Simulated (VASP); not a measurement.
Wanted: the native input for a VASP 6.6.1 run.

| Quantity | Value |
| --- | --- |
| Task | relaxation of cell and atoms |
| Functional | PBEsol |
| Potentials or basis | VASP PAW PBE potentials, release 64 (Be) |
| Cutoff | 600 eV |
| k mesh | 9 × 9 × 9 |
| Occupations | gaussian, width 0.1 eV |
| Spin | no spin polarisation |
| Dipole correction | no |
| Further INCAR settings | ALGO = Normal; EDIFF = 1e-07; IBRION = 2; EDIFFG = -0.04; NSW = 90; ISIF = 3 |

The structure of Be lies in POSCAR:

```
Be
1.0
    1.3721154933      0.7921912494      2.5444236752
   -1.3721154933      0.7921912494      2.5444236752
    0.0000000000     -1.5843824988      2.5444236752
Be
2
Direct
    0.2275400000      0.2275400000      0.2275400000
    0.7724600000      0.7724600000      0.7724600000
```

These files were run (other wordings do the same):

INCAR

```
PREC     = Accurate       # precision mode
ENCUT    = 600            # plane-wave cutoff, eV
EDIFF    = 1E-7           # SCF threshold, eV
ISMEAR   = 0              # smearing method
SIGMA    = 0.1            # smearing width, eV
LREAL    = F              # projectors in reciprocal space
LASPH    = T              # aspherical terms in the spheres
NELM     = 120            # most SCF steps
ALGO     = Normal         # electronic algorithm
ISIF     = 3              # what is computed and relaxed
LWAVE    = F              # write WAVECAR
LCHARG   = F              # write CHGCAR
GGA      = PS             # functional
IBRION   = 2              # ionic algorithm
NSW      = 90             # ionic steps
EDIFFG   = -0.04          # ionic threshold
GGA_COMPAT= F            
NELMIN   = 4
```

KPOINTS

```
Automatic mesh
0
Gamma
  9 9 9
```

Potentials or basis: VASP PAW PBE potentials, release 64 (Be).

Command:

```bash
$ cat potpaw_PBE.64/Be/POTCAR > POTCAR
$ mpirun -np 1 vasp_std > vasp.out
```

It gave:

* Relaxed volume: 7.82 Å³/atom
* Relaxed cell: a = 3.847 Å, b = 3.847 Å, c = 3.847 Å, α = 33.74°, β = 33.74°, γ = 33.74°
* Space group after relaxing (to 0.1 Å): Fm-3m (No. 225)
* Energy gained by relaxing: 1323.1 meV/atom
* Ionic steps: 17
* Pressure after relaxing: 0.1 GPa
* Largest force after relaxing: 0.005 eV/Å
* Band gap on the k mesh: zero (bands 2 and 3 overlap by 0.09 eV)

Caveat: a cell axis changed by over 15 % at a fixed basis, so the end point is rough; the PAW data sets were made with another functional, which shifts forces and pressure a little.

Wall time 67 s on 1 thread of Intel(R) Xeon(R) Processor (Emerald Rapids), on a shared host, peak memory 0.14 GiB.
